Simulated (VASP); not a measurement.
Set up this calculation in VASP 6.6.1, as the native input.

* Task: single point
* Functional: PBE
* Potentials or basis: VASP PAW PBE potentials, release 64 (Ga_d, Sb)
* Cutoff: 500 eV
* k mesh: 12 × 12 × 12
* Occupations: gaussian, width 0.1 eV
* Spin: no spin polarisation
* Dipole correction: no
* Further INCAR settings: ALGO = Normal; EDIFF = 1e-06; NBANDS = 16

The structure of GaSb lies in POSCAR:

```
GaSb
1.0
    0.0000000000      3.1071657094      3.1071657094
    3.1071657094      0.0000000000      3.1071657094
    3.1071657094      3.1071657094      0.0000000000
Ga Sb
1 1
Direct
    0.0000000000      0.0000000000      0.0000000000
    0.2500000000      0.2500000000      0.2500000000
```

These files were run (other wordings do the same):

INCAR

```
PREC = Accurate
ENCUT = 500
EDIFF = 1E-6
ISMEAR = 0
SIGMA = 0.1
LREAL = False
LASPH = True
NELM = 120
ALGO = Normal
ISIF = 2
LWAVE = False
LCHARG = False
GGA = PE
NBANDS = 16
GGA_COMPAT = False
```

KPOINTS

```
Automatic mesh
0
Gamma
  12 12 12
```

Potentials or basis: VASP PAW PBE potentials, release 64 (Ga_d, Sb).

Command:

```console
$ cat potpaw_PBE.64/Ga_d/POTCAR potpaw_PBE.64/Sb/POTCAR > POTCAR
$ mpirun -np 1 vasp_std > vasp.out
```

It gave:

```yaml
Pressure: 0.1 GPa
Band_gap_on_the_k_mesh: zero (filled and empty bands touch)
```

Caveat: semilocal functionals underestimate gaps, and a narrow one can read as zero; spin-orbit coupling is left out, which moves the levels of the heavy elements.

It took 43 s on 1 thread of Intel(R) Xeon(R) Processor (Emerald Rapids) (shared host), peak memory 0.22 GiB.
